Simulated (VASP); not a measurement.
Runs of VASP 6.6.1 on CoO. The structure is that of space group F-43m (No. 216), or close to it. The cells are those of the table. 

```csv
level,potentials or basis,U,cell,cutoff (eV),smearing,k mesh for the DOS,occupations for the DOS,gap on the mesh (eV),pressure (GPa),moment (μB),largest force (eV/Å)
PBE,"VASP PAW PBE potentials, release 64 (Co_sv, O_h)",-,"a = 3.164 Å, angles 60.9°, 2 atoms",1340,gaussian 0.011 eV,-,-,none,-0.3,2.77,0.28
revPBE+D3(BJ)+U,"VASP PAW PBE potentials, release 64 (Co_sv, O)",Co d U = 5.0 eV,"a = 3.164 Å, angles 60.9°, 2 atoms",520,methfessel-paxton 0.1 eV,15 × 15 × 15,tetrahedron,-,-,3.00,-
PBEsol+U,"VASP PAW PBE potentials, release 64 (Co_sv, O)",Co d U = 8.0 eV,"a = 3.164 Å, angles 60.9°, 2 atoms",700,fermi-dirac 0.05 eV,-,-,(b),10.9,3.00,0.49
r2SCAN,"VASP PAW PBE potentials, release 64 (Co_sv, O)",-,"a = 3.143 Å, angles 60.9°, 2 atoms",770,fermi-dirac 0.05 eV,-,-,none,(a),2.98,0.38
PBEsol+U,"VASP PAW PBE potentials, release 64 (Co_sv, O)",Co d U = 3.0 eV,"a = 3.164 Å, angles 60.9°, 2 atoms",700,fermi-dirac 0.05 eV,-,-,0.16,(c),3.00,0.39
```

Alike in all rows: task single point; spin collinear, ferromagnetic start; k mesh 10 × 10 × 10.

**Question.** Estimate the missing entries.

**Answer.** (a) 6.9; (b) 0.82; (c) 4.3.

Caveats: a cell with one magnetic atom can't hold antiferromagnetic order, which such compounds often take; the PAW data sets were made with another functional, which shifts forces and pressure a little (at least some runs); semilocal functionals often make such compounds metallic where correlation or magnetic order opens a gap, which also shifts bond lengths (at least some runs); the stress differs along the axes, from -2 to 3 GPa (at least some runs); three body term missing (at least some runs); the stress differs along the axes, from 8 to 16 GPa (at least some runs); the stress differs along the axes, from 5 to 12 GPa (at least some runs).

A k mesh can miss the band edges.

A gap of «none» marks levels without a gap at the run's occupations.

Run times: 5 timed runs behind this (inputs of 2 atoms) took 1.7 to 8.3 min of wall time each (median 5 min), on one MPI rank of various Intel Xeon processors. Among them: PBEsol+U single point (2 runs), 1.8 to 5 min each; r2SCAN single point, 8.1 min; PBE single point, 8.3 min. Launch command: `mpirun -np 1 vasp_std > vasp.out`. The times give a sense of scale, and aren't a controlled comparison. The hosts were shared with other jobs, which can slow a run.
